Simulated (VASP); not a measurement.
Set up this calculation in VASP 6.6.1, as the native input.

* Task: single point
* Functional: PBE
* Potentials or basis: VASP PAW PBE potentials, release 64 (Ga_d, As)
* Cutoff: 500 eV
* k mesh: 14 × 14 × 14
* Occupations: gaussian, width 0.1 eV
* Spin: no spin polarisation
* Dipole correction: no
* Further INCAR settings: ALGO = Normal; EDIFF = 1e-06; NBANDS = 16

The structure of GaAs lies in POSCAR:

```
GaAs
1.0
    0.0000000000      2.6262695530      2.6262695530
    2.6262695530      0.0000000000      2.6262695530
    2.6262695530      2.6262695530      0.0000000000
Ga As
1 1
Direct
    0.5000000000      0.5000000000      0.5000000000
    0.0000000000      0.0000000000      0.0000000000
```

This cell differs from its parent crystal: Al replaced by Ga, lengths x 1.003, strained.

One way to write it, as run:

INCAR

```
ALGO = Normal
EDIFF = 1E-6
ENCUT = 500
GGA = PE
GGA_COMPAT = F
ISIF = 2
ISMEAR = 0
LASPH = T
LCHARG = F
LREAL = F
LWAVE = F
NBANDS = 16
NELM = 120
PREC = Accurate
SIGMA = 0.1
```

KPOINTS

```
k-points
0
Gamma
  14 14 14
```

Potentials or basis: VASP PAW PBE potentials, release 64 (Ga_d, As).

Launch:

```bash
$ cat potpaw_PBE.64/Ga_d/POTCAR potpaw_PBE.64/As/POTCAR > POTCAR
$ mpirun -np 1 vasp_std > vasp.out
```

It gave:

- Pressure: 6.9 GPa
- Band gap on the k mesh: zero (bands 9 and 10 overlap by 3.43 eV)

Caveat: the cell differs from its parent crystal (Al replaced by Ga, lengths x 1.003, strained); the cell stands under pressure.

Run time: 48 s on 1 thread of Intel(R) Xeon(R) Platinum 8259CL CPU @ 2.50GHz (Skylake/Cascade Lake), with other jobs on the host, peak memory 0.2 GiB.
